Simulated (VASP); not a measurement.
## WS2: single point with PBE

System: WS2, a slab with vacuum.

```
CELL_PARAMETERS angstrom
3.18321 0.00000 0.00000
-1.59160 2.75674 0.00000
0.00000 0.00000 23.66876
ATOMIC_POSITIONS crystal
W 0.66094 0.34677 0.36224
W 0.33785 0.67556 0.63660
S 0.68437 0.33076 0.70385
S 0.32679 0.66659 0.42696
S 0.66867 0.33238 0.57068
S 0.32942 0.66257 0.29736
```

This cell differs from its parent crystal: atoms moved at random.

```yaml
Program: VASP 6.6.1
Task: single point
Functional: PBE
Potentials_or_basis: VASP PAW PBE potentials, release 64 (W_sv, S)
Cutoff: 520 eV
k_mesh: 10 × 10 × 2
Occupations: fermi-dirac, width 0.05 eV
Spin: no spin polarisation
```

```yaml
Largest_force: 1.143 eV/Å
Band_gap_on_the_k_mesh: 1.54 eV (least direct gap 2.00 eV)
```

Forces in eV/Å, atoms in the order of the input:
```
W    0.611 -0.964 -0.064
W    0.669 -0.591  0.479
S   -0.563  0.294 -0.258
S   -0.218  0.425  0.820
S   -0.108  0.297 -0.166
S   -0.391  0.539 -0.811
```

Levels at points of the mesh, in eV from the valence-band top:
```csv
k point,band 23,band 24,band 25,band 26,band 27,band 28,band 29,band 30
"(0.00, 0.00, 0.00)",-1.88,-1.69,-0.51,0.00,2.25,2.29,2.58,2.65
"(0.50, 0.00, 0.00)",-1.82,-1.64,-1.23,-1.17,2.45,2.52,2.93,3.00
"(0.00, 0.50, 0.00)",-1.79,-1.61,-1.26,-1.17,2.49,2.51,2.93,3.00
"(0.50, 0.50, 0.00)",-1.75,-1.60,-1.36,-1.16,2.41,2.57,2.92,2.99
"(0.00, 0.00, 0.50)",-1.88,-1.69,-0.51,0.00,2.25,2.29,2.58,2.65
"(0.50, 0.00, 0.50)",-1.82,-1.64,-1.23,-1.17,2.45,2.52,2.93,3.00
"(0.00, 0.50, 0.50)",-1.79,-1.61,-1.26,-1.17,2.49,2.51,2.93,3.00
"(0.50, 0.50, 0.50)",-1.75,-1.60,-1.36,-1.16,2.41,2.57,2.92,2.99
```

Run time: 8.4 min on 1 thread of Intel(R) Xeon(R) 6975P-C (Granite Rapids), with other jobs on the host, peak memory 0.73 GiB.

Caveat: the cell differs from its parent crystal (atoms moved at random); there is no dipole correction, which matters where the two faces differ; spin-orbit coupling is left out, which moves the levels of the heavy elements.
